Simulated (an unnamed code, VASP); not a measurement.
One calculation of TaSb, two programs

```
Ta Sb
1.0
     0.00000    3.19521    3.19521
     3.19521    0.00000    3.19521
     3.19521    3.19521    0.00000
Ta Sb
1 1
Cartesian
  0.0000 0.0000 0.0000
  1.5976 1.5976 1.5976
```

Alike in both runs: task single point; functional r2SCAN; k mesh 10 × 10 × 10; occupations gaussian, width 0.05 eV; no spin polarisation.

|  | VASP | unnamed code |
| --- | --- | --- |
| version | VASP 6.6.1 | unnamed code |
| potentials or method | VASP PAW PBE potentials, release 64 (Ta_pv, Sb) | scalar-relativistic, plane waves, PAW |
| plane-wave cutoff (eV) | 520 | 500 |
| valence electrons in the cell | 16 | 28 |

The unnamed code gave:

- gap on the k mesh at the Fermi level (eV): none
- pressure (GPa): -4.7

Problem. Estimate VASP's values.

Solution. gap on the k mesh at the Fermi level (eV): none; pressure (GPa): -4.5.

VASP's potentials were made for PBE, not for r2SCAN. A gap of «none» marks a metal or a gap that the smearing closes. The functional is the same, so the differences come from potentials, cutoffs and numerics. VASP's potentials hold 16 valence electrons a cell and the unnamed code's 28, so a difference there can come from the potentials and not from the codes.

Neither program's run includes spin-orbit coupling.

Time and hardware:

- unnamed code: 6.9 s of wall time on 2 threads of an Arm Neoverse V2, started by `dft run input.yaml --threads 2 --pin off --max-ram 2662MiB --backend cpu --events-out ev --progress --plain --runs-dir out`.

Each time is that of a single run on a shared host, so it is rough. A run may also have computed things that aren't shown. The unnamed code was a development build.
